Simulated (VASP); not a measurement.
Crystal: ZnGe3.

```
Zn Ge
1.0
     4.22236    0.00000    0.00000
     0.00000    4.22236    0.00000
     0.00000    0.00000    4.22236
Zn Ge
1 3
Direct
  0.00000 0.00000 0.00000
  0.00000 0.50000 0.50000
  0.50000 0.00000 0.50000
  0.50000 0.50000 0.00000
```

| Property | Result |
| --- | --- |
| Program | VASP 6.6.1 |
| Task | relaxation of cell and atoms |
| Functional | PBE |
| Dispersion | D3(BJ) |
| Potentials or basis | VASP PAW PBE potentials, release 64 (Zn, Ge_d) |
| Cutoff | 500 eV |
| k mesh | 5 × 5 × 5 |
| Occupations | methfessel-paxton, width 0.1 eV |
| Spin | no spin polarisation |

At the start: pressure -3.3 GPa; volume 18.82 Å³/atom.

Question: How do energy, volume and symmetry change on relaxing?

Answer: Over 3 steps the energy falls by 10.8 meV/atom and the volume is 17.82 Å³/atom (-5.3 %); space group Pm-3m (No. 221, to 0.1 Å) before and after.

The path:
```tsv
step	energy change (eV)	largest force (eV/Å)	pressure (GPa)	volume (Å³)
1	0.0000	0.0000	-3.30	75.28
2	-0.0433	0.0000	0.16	71.13
3	-0.0434	0.0000	-0.01	71.29
```

Final structure:
```
Zn Ge
1.0
     4.14650    0.00000    0.00000
     0.00000    4.14650    0.00000
     0.00000    0.00000    4.14650
Zn Ge
1 3
Cartesian
  0.0000 0.0000 0.0000
  0.0000 2.0732 2.0732
  2.0732 0.0000 2.0732
  2.0732 2.0732 0.0000
```

The PBE+D3(BJ) cell relaxation behind this (4 atoms in its input) took 58 s on one MPI rank of Intel Xeon 8481C. Command: `mpirun -np 1 vasp_std > vasp.out`. The host was shared with other jobs.
